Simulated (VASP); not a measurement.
# Ga (C2/c) in VASP: single point with PBE

Aim: the single point of Ga with PBE.

Everything below comes from runs of VASP 6.6.1. Logs are shortened: lines on timing, memory, paths and dates and some standing lists are left out, and cuts for length are marked.

**1. The cell of the first run**

It takes space group C2/c (No. 15, monoclinic). The conventional cell has a = 2.808 Å, b = 8.063 Å, c = 3.389 Å, α = 90.00°, β = 93.00°, γ = 90.00°. Within 3.6 Å of Ga (site symmetry 2) lie 10 Ga at 2.75 to 3.39 Å.

**2. Single point, PBE**

The input, INCAR:

```
SYSTEM = Ga
PREC     = Accurate       ! precision mode
ENCUT    = 500            ! plane-wave cutoff, eV
EDIFF    = 1E-6           ! SCF threshold, eV
ISMEAR   = 0              ! smearing method
SIGMA    = 0.1            ! smearing width, eV
LREAL    = .False.        ! projectors in reciprocal space
LASPH    = .True.         ! aspherical terms in the spheres
NELM     = 120            ! most SCF steps
ALGO     = Normal         ! electronic algorithm
ISIF     = 2              ! what is computed and relaxed
LWAVE    = .False.        ! write WAVECAR
LCHARG   = .False.        ! write CHGCAR
GGA      = PE             ! functional
NBANDS   = 20             ! bands
GGA_COMPAT= .False.
```

The input, KPOINTS:

```
regular mesh
0
Gamma
  16 16 12
  0 0 0
```

The input, POSCAR:

```
Ga
1.0
    1.4039020360     -4.0313747271     -0.0120138410
    1.4039020360      4.0313747271     -0.0120138410
   -0.1481489661      0.0000000000      3.3861854299
Ga
2
Direct
    0.8659347742      0.1340652258      0.2500000000
    0.1340652258      0.8659347742      0.7500000000
```

Potentials or basis: VASP PAW PBE potentials, release 64 (Ga_d).

The run is started by

```sh
> cat potpaw_PBE.64/Ga_d/POTCAR > POTCAR
> mpirun -np 1 vasp_std > vasp.out
```

OUTCAR:

```text
SYSTEM = Ga
   PREC = Accurate
   ENCUT = 500
   EDIFF = 1E-6
   ISMEAR = 0
   LREAL = .False.
   LASPH = .True.
   NELM = 120
   ISIF = 2
   GGA = PE

 ion  position               nearest neighbor table
   1  0.866  0.134  0.250-   2 2.75   2 2.75   2 2.84   2 2.84
   2  0.134  0.866  0.750-   1 2.75   1 2.75   1 2.84   1 2.84

  LATTYP: Found a base centered monoclinic cell.
 ALAT       =     2.8079068781
 B/A-ratio  =     2.8714447466
 C/A-ratio  =     1.2071001139
 COS(beta)  =    -0.0522565496

  Lattice vectors:

 A1 = (   1.4039020360,  -4.0313747271,  -0.0120138410)
 A2 = (   1.4039020360,   4.0313747271,  -0.0120138410)
 A3 = (  -0.1481489661,   0.0000000000,   3.3861854299)

Analysis of symmetry for initial positions (statically):
=====================================================================
 Subroutine PRICEL returns:
 Original cell was already a primitive cell.

 Routine SETGRP: Setting up the symmetry group for a
 base centered monoclinic supercell.

 Subroutine GETGRP returns: Found  4 space group operations
 (whereof  2 operations were pure point group operations)
 out of a pool of  4 trial point group operations.

The static configuration has the point symmetry S_2 .
 The point group associated with its full space group is C_2h.

Analysis of symmetry for dynamics (positions and initial velocities):
=====================================================================
 Subroutine PRICEL returns:
 Original cell was already a primitive cell.

 Routine SETGRP: Setting up the symmetry group for a
 base centered monoclinic supercell.

 Subroutine GETGRP returns: Found  4 space group operations
 (whereof  2 operations were pure point group operations)
 out of a pool of  4 trial point group operations.

The dynamic configuration has the point symmetry S_2 .
 The point group associated with its full space group is C_2h.

 Subroutine INISYM returns: Found  4 space group operations
 (whereof  2 operations are pure point group operations),
 and found     1 'primitive' translations

----------------------------------------------------------------------------------------

                                     Primitive cell

  volume of cell :      38.3149

  direct lattice vectors                    reciprocal lattice vectors
     1.403902036 -4.031374727 -0.012013841     0.356283598 -0.124027170  0.015587760
     1.403902036  4.031374727 -0.012013841     0.356283598  0.124027170  0.015587760
    -0.148148966  0.000000000  3.386185430     0.002528116  0.000000000  0.295428162

  length of vectors
     4.268848492  4.268848492  3.389424713     0.377576111  0.377576111  0.295438979

  position of ions in fractional coordinates (direct lattice)
     0.865934774  0.134065226  0.250000000
     0.134065226  0.865934774  0.750000000

  ion indices of the primitive-cell ions
   primitive index   ion index
                 1           1
                 2           2

----------------------------------------------------------------------------------------

 KPOINTS: regular mesh

Automatic generation of k-mesh.
 Grid dimensions read from file:
 generate k-points for:   16   16   12

 Generating k-lattice:

  Cartesian coordinates                     Fractional coordinates (reciprocal lattice)
     0.022267725 -0.007751698  0.000974235     0.062500000 -0.000000000 -0.000000000
     0.022267725  0.007751698  0.000974235    -0.000000000  0.062500000 -0.000000000
     0.000210676  0.000000000  0.024619014    -0.000000000 -0.000000000  0.083333333

  Length of vectors
     0.023598507  0.023598507  0.024619915

  Shift w.r.t. Gamma in fractional coordinates (k-lattice)
     0.000000000  0.000000000  0.000000000

 Subroutine IBZKPT returns following result:
 ===========================================

 Found    826 irreducible k-points:

 Following reciprocal coordinates:
            Coordinates               Weight
  0.000000  0.000000  0.000000      1.000000
  0.062500 -0.000000  0.000000      4.000000
  0.125000 -0.000000  0.000000      4.000000
  0.187500 -0.000000  0.000000      4.000000
  0.250000 -0.000000  0.000000      4.000000
  0.312500 -0.000000  0.000000      4.000000
[... 16 lines left out ...]
 -0.125000  0.062500 -0.000000      4.000000
 -0.062500  0.062500  0.000000      2.000000
 [... further k-points ...]
   k-points           NKPTS =    826   k-points in BZ     NKDIM =    826   number of bands    NBANDS=     20
   number of dos      NEDOS =    301   number of ions     NIONS =      2
   total plane-waves  NPLWV =  28672
   dimension x,y,z NGX =    32 NGY =   32 NGZ =   28
   dimension x,y,z NGXF=    64 NGYF=   64 NGZF=   56
   ions per type =               2
   NGX,Y,Z   is equivalent  to a cutoff of  12.46, 12.46, 13.73 a.u.
   NGXF,Y,Z  is equivalent  to a cutoff of  24.92, 24.92, 27.47 a.u.
 SYSTEM =  Ga
   PREC   = accura    normal or accurate (medium, high low for compatibility)
   ISTART =      0    job   : 0-new  1-cont  2-samecut
   ICHARG =      2    charge: 1-file 2-atom 10-const
   ISPIN  =      1    spin polarized calculation?
   LNONCOLLINEAR =      F non collinear calculations
   LSORBIT =      F    spin-orbit coupling
   LASPH  =      T    aspherical Exc in radial PAW
   ENCUT  =  500.0 eV  36.75 Ry    6.06 a.u.   7.78  7.78  6.18*2*pi/ulx,y,z
   NELM   =    120;   NELMIN=  2; NELMDL= -5     # of ELM steps
   EDIFF  = 0.1E-05   stopping-criterion for ELM
   LREAL  =      F    real-space projection
   EDIFFG = 0.1E-04   stopping-criterion for IOM
   NSW    =      0    number of steps for IOM
   IBRION =     -1    ionic relax: 0-MD 1-quasi-New 2-CG
   NFREE  =      0    steps in history (QN), initial steepest desc. (CG)
   ISIF   =      2    stress and relaxation
   ISYM   =      2    0-nonsym 1-usesym 2-fastsym
   POTIM  = 0.5000    time-step for ionic-motion
   TEBEG  =    0.0;   TEEND  =   0.0 temperature during run
   PSTRESS=    0.0 pullay stress
   NELECT =      26.0000    total number of electrons
   NUPDOWN=      -1.0000    fix difference up-down
   EMIN   =  10.00;   EMAX   =-10.00  energy-range for DOS
   EFERMI =   0.00;   METHOD = LEGACY
   ISMEAR =     0;   SIGMA  =   0.10  broadening in eV -4-tet -1-fermi 0-gaus
   EFERMI_NEDOS =   21; number of points for ismear=-14 and -15
   IALGO  =     38    algorithm
   IMIX   =      4    mixing-type and parameters
     AMIX     =   0.40;   BMIX     =  1.00
     AMIX_MAG =   1.60;   BMIX_MAG =  1.00
  volume/ion in A,a.u.               =      19.16       129.28
  Fermi-wavevector in a.u.,A,eV,Ry     =   1.438611  2.718580 28.158624  2.069600
  Thomas-Fermi vector in A             =   2.557558
   LORBIT       =      0    0 simple, 1 ext, 2 COOP (PROOUT), +10 PAW based schemes
   GGA     = PE    functional components
   LHFCALC =     F    Hartree Fock is set to
   AEXX    =    0.0000 exact exchange contribution
   IVDW    =     0    specifies the selected vdW correction
   LEPSILON=     F    determine dielectric tensor
   LRPA    =     F    only Hartree local field effects (RPA)
 non-spin polarized calculation
 Gauss-broadening in eV      SIGMA  =   0.10
  energy-cutoff  :      500.00
  volume of cell :       38.31
 maximum number of plane-waves:       988
   NGX = 15   NGY = 15   NGZ = 13

 number of electron      26.0000009 magnetization

 Free energy of the ion-electron system (eV)
  ---------------------------------------------------
  ext. energy  EPLUGINS =         0.00000000
  ---------------------------------------------------
  free energy    TOTEN  =        -5.78469175 eV

  energy without entropy =       -5.78130411  energy(sigma->0) =       -5.78299793

 E-fermi :   5.3941     XC(G=0): -10.8938

 val. band max:        5.3907486651   @ k =  -0.1250  -0.2500   0.3333
 cond. band min:       5.3953763439   @ k =  -0.4375   0.0625   0.5000
 fundamental gap:      0.0046276788
 Fermi energy:         5.3940553238

 k-point     1 :       0.0000    0.0000    0.0000
  band No.  band energies     occupation
      1      -9.7603      2.00000
      2      -9.7532      2.00000
      3      -9.7044      2.00000
      4      -9.6983      2.00000
      5      -9.4608      2.00000
      6      -9.4563      2.00000
[... 12 lines left out ...]
     19      15.8326      0.00000
     20      18.1693      0.00000

 k-point     2 :       0.0625   -0.0000    0.0000
  band No.  band energies     occupation
      1      -9.7576      2.00000
      2      -9.7465      2.00000
      3      -9.6999      2.00000
      4      -9.6820      2.00000
      5      -9.4671      2.00000
      6      -9.4613      2.00000
[... 12 lines left out ...]
     19      16.1089      0.00000
     20      18.8415      0.00000

 k-point     3 :       0.1250   -0.0000    0.0000
  band No.  band energies     occupation
      1      -9.7496      2.00000
      2      -9.7298      2.00000
      3      -9.6801      2.00000
      4      -9.6419      2.00000
      5      -9.4854      2.00000
      6      -9.4762      2.00000
[... 12 lines left out ...]
     19      16.2404      0.00000
     20      19.3236      0.00000

 k-point     4 :       0.1875   -0.0000    0.0000
  band No.  band energies     occupation
      1      -9.7382      2.00000
      2      -9.7091      2.00000
      3      -9.6475      2.00000
      4      -9.5893      2.00000
      5      -9.5130      2.00000
      6      -9.4955      2.00000
[... 12 lines left out ...]
     19      16.3440      0.00000
     20      19.9567      0.00000

 k-point     5 :       0.2500   -0.0000    0.0000
  band No.  band energies     occupation
      1      -9.7257      2.00000
      2      -9.6885      2.00000
      3      -9.6140      2.00000
      4      -9.5675      2.00000
      5      -9.5461      2.00000
      6      -9.4796      2.00000
[... 12 lines left out ...]
     19      16.4602      0.00000
     20      19.4354      0.00000
[... 353 lines left out ...]
      6      -9.5075      2.00000
[... 12 lines left out ...]
     19      15.7629      0.00000
     20      20.4400      0.00000

 k-point    22 :      -0.1875    0.0625    0.0000
  band No.  band energies     occupation
      1      -9.7385      2.00000
      2      -9.7271      2.00000
      3      -9.6916      2.00000
      4      -9.6227      2.00000
      5      -9.4934      2.00000
      6      -9.4903      2.00000
[... 12 lines left out ...]
     19      15.7544      0.00000
     20      20.2340      0.00000

 k-point    23 :      -0.1250    0.0625   -0.0000
  band No.  band energies     occupation
      1      -9.7500      2.00000
      2      -9.7478      2.00000
      3      -9.7097      2.00000
      4      -9.6634      2.00000
      5      -9.4731      2.00000
      6      -9.4717      2.00000
[... 12 lines left out ...]
     19      15.8198      0.00000
     20      18.6326      0.00000

 k-point    24 :      -0.0625    0.0625    0.0000
  band No.  band energies     occupation
      1      -9.7563      2.00000
      2      -9.7546      2.00000
      3      -9.7142      2.00000
      4      -9.6835      2.00000
      5      -9.4633      2.00000
      6      -9.4627      2.00000
[... 12 lines left out ...]
     19      15.8710      0.00000
     20      17.6591      0.00000

 [... further k-points ...]

------------------------ aborting loop because EDIFF is reached ----------------------------------------

  FORCE on cell =-STRESS in cart. coord.  units (eV):
  Direction    XX          YY          ZZ          XY          YZ          ZX
  --------------------------------------------------------------------------------------
  -------------------------------------------------------------------------------------
  Total       -0.0106448     -0.0112409     -0.0166439      0.0000000      0.0000000     -0.0011295
  in kB       -0.4451223     -0.4700497     -0.6959816      0.0000000      0.0000000     -0.0472321
  external PRESSURE =      -0.5370512 kB  Pullay stress =       0.0000000 kB

 VOLUME and BASIS-vectors are now :
 -----------------------------------------------------------------------------
  energy-cutoff  :      500.00
  volume of cell :       38.31
      direct lattice vectors                 reciprocal lattice vectors
     1.403902036 -4.031374727 -0.012013841     0.356283598 -0.124027170  0.015587760
     1.403902036  4.031374727 -0.012013841     0.356283598  0.124027170  0.015587760
    -0.148148966  0.000000000  3.386185430     0.002528116  0.000000000  0.295428162

 POSITION                                       TOTAL-FORCE (eV/Angst)
 -----------------------------------------------------------------------------------
      1.36686     -2.95044      0.83453        -0.000000     -0.000137      0.000000
      1.29279      2.95044      2.52763         0.000000      0.000137     -0.000000
 -----------------------------------------------------------------------------------
    total drift:                                0.000000      0.000000     -0.000000

  FREE ENERGIE OF THE ION-ELECTRON SYSTEM (eV)
  ---------------------------------------------------
  free  energy   TOTEN  =        -5.7846917514 eV

  energy  without entropy=       -5.7813041051  energy(sigma->0) =       -5.78299793
```

Run time: 7 min. Hardware: 1 thread of Oxide Virtual Turin-like, shared host; peak memory 0.52 GiB.

Results:

```yaml
Free_energy: -5.7847 eV
Pressure: -0.1 GPa
Band_gap_on_the_k_mesh: zero (bands 13 and 14 overlap by 8.07 eV)
```
